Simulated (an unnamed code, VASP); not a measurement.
# ZnS in VASP and in the unnamed code

INCAR

```
SYSTEM = ZnS
PREC = Accurate ; ENCUT = 520
EDIFF = 1E-6 ; ISMEAR = -1
SIGMA = 0.03 ; LREAL = .FALSE.
LASPH = .TRUE. ; NELM = 60
ALGO = Normal ; ISIF = 2
LWAVE = .FALSE. ; LCHARG = .FALSE.
GGA = PE ; NBANDS = 26
```

The input KPOINTS:

```
regular mesh
0
G
  8 8 5
  0 0 0
```

POSCAR

```
ZnS
1.0
    3.8109987816      0.0571649817      0.0571649817
   -1.8559930644      3.2718392677      0.0209238355
    0.0935100000      0.0935100000      6.2340000000
Zn S
2 2
Direct
    0.3333333333      0.6666666667      0.0000000000
    0.6666666667      0.3333333333      0.5000000000
    0.3333333333      0.6666666667      0.3850000000
    0.6666666667      0.3333333333      0.8850000000
```

Input for the unnamed code:

```yaml
crystal:
  lattice:
    - [3.8109987816, 0.0571649817, 0.0571649817]
    - [-1.8559930644, 3.2718392677, 0.0209238355]
    - [0.09351, 0.09351, 6.234]
  atoms:
    - { symbol: Zn, position: [0.3333333333, 0.6666666667, 0.0] }
    - { symbol: Zn, position: [0.6666666667, 0.3333333333, 0.5] }
    - { symbol: S, position: [0.3333333333, 0.6666666667, 0.385] }
    - { symbol: S, position: [0.6666666667, 0.3333333333, 0.885] }
kpoints:
  mp_grid: { grid: [8, 8, 5] }
  band_path:
    path:
      - [0.0, 0.0, 0.0]
      - [0.0, -0.5, 0.0]
      - [0.0, 0.0, 0.5]
      - [0.0, 0.0, 0.0]
      - [-0.5, 0.0, 0.0]
      - [-0.5, 0.5, -0.5]
      - [0.0, 0.0, 0.0]
      - [-0.5, 0.0, -0.5]
      - [-0.5, 0.5, 0.0]
    npoints: 5
scf:
  occupations: { method: fermi_dirac, width: 0.03 }
hamiltonian:
  xc: pbe
  pseudopotentials: { kind: all_electron, lapw: { basis_error: 0.001 } }
output:
  forces: true
  stress: true
  eigenvalues: true
```

Change from the starting cell: equal xy, yz and zx shear strains of +3 %.

Alike in both runs: task single point; functional PBE; k mesh 8 × 8 × 5; occupations fermi-dirac, width 0.03 eV; no spin polarisation.

|  | VASP | unnamed code |
| --- | --- | --- |
| version | VASP 6.6.1 | unnamed code |
| potentials or method | VASP PAW PBE potentials, release 64 (Zn, S), cutoff 520 eV | all-electron LAPW, scalar-relativistic |

|  | VASP | unnamed code | unnamed code less VASP |
| --- | --- | --- | --- |
| gap on the k mesh at the Fermi level (eV) | 2.18 | 2.18 | -0.002 |
| pressure (GPa) | 2.6 | 2.5 | -0.17 |
| traceless stress, the component that is largest in VASP (GPa) | -1.77 | -1.76 | +0.009 |
| rms of the force components (eV/Å) | 0.236 | 0.234 | -0.0028 |

Atom by atom the forces differ by 0.003 eV/Å (rms over components). The unnamed code ran all-electron here, and VASP with PAW potentials.

How long it took:

|  | VASP | unnamed code |
| --- | --- | --- |
| wall time | not given | 126 s |
| run on | 1 core | 1 thread |
| processor | Intel Xeon 8259CL | Intel Xeon 6975P-C (Granite Rapids) |
| launch command | `mpirun -np 1 vasp_std > vasp.out` | `dft run input.yaml --threads 1 --pin off --max-ram 4096MiB --backend cpu --events-out ev --progress --plain --runs-dir out` |

Each run was timed once on a host shared with other jobs, which can slow it. A run may also have computed things that aren't shown. The unnamed code was a development build. These times show the scale of the cost.
